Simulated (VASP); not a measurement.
A run of VASP 6.6.1 is set up as follows.

File INCAR:

```
SYSTEM = Tm3ZrO
ALGO     = Normal         ! electronic algorithm
EDIFF    = 1E-6           ! SCF threshold, eV
ENCUT    = 600            ! plane-wave cutoff, eV
GGA      = PE             ! functional
GGA_COMPAT= .FALSE.      
ISIF     = 2              ! what is computed and relaxed
ISMEAR   = 0              ! smearing method
LASPH    = .TRUE.         ! aspherical terms in the spheres
LCHARG   = .FALSE.        ! write CHGCAR
LMAXMIX  = 6              ! l up to which the mixer works
LREAL    = .FALSE.        ! projectors in reciprocal space
LWAVE    = .FALSE.        ! write WAVECAR
NBANDS   = 30             ! bands
NELM     = 200            ! most SCF steps
PREC     = Accurate       ! precision mode
SIGMA    = 0.1            ! smearing width, eV
```

KPOINTS

```
k-points
0
G
  4 4 4
  0 0 0
```

The input POSCAR:

```
Tm3ZrO
1.0
    4.7428901834      0.0000000000      0.0000000000
    0.0000000000      4.7428901834      0.0000000000
    0.0000000000      0.0000000000      4.7428901834
Tm Zr O
3 1 1
Direct
    0.5000000000      0.5000000000      0.0000000000
    0.0000000000      0.5000000000      0.5000000000
    0.5000000000      0.0000000000      0.5000000000
    0.0000000000      0.0000000000      0.0000000000
    0.5000000000      0.5000000000      0.5000000000
```

Potentials or basis: VASP PAW PBE potentials, release 64 (Tm_3, Zr_sv, O), 4f in core.

The run is started by

```console
$ cat potpaw_PBE.64/Tm_3/POTCAR potpaw_PBE.64/Zr_sv/POTCAR potpaw_PBE.64/O/POTCAR > POTCAR
$ mpirun -np 1 vasp_std > vasp.out
```

Task: Estimate the band gap on the k mesh.

Result: Zero (an odd number of electrons rules out a gap without spin polarisation).

Task: Estimate the pressure.

Result: 0.9 GPa.

Caveat: spin-orbit coupling is left out, which moves the levels of the heavy elements; the 4f electrons are frozen in the core, so they carry no moment and show no levels; an odd number of electrons without spin polarisation forces a metal; a magnetic or distorted state may lie lower; the run has no spin polarisation. With open d or f shells a metallic result of PBE can be an artefact of self-interaction; +U or a hybrid may open a gap.

Time and hardware: the PBE single point behind this (5 atoms in its input) needed 29 s of wall time on one MPI rank of Intel Xeon 6975P-C (Granite Rapids). The host was shared with other jobs.
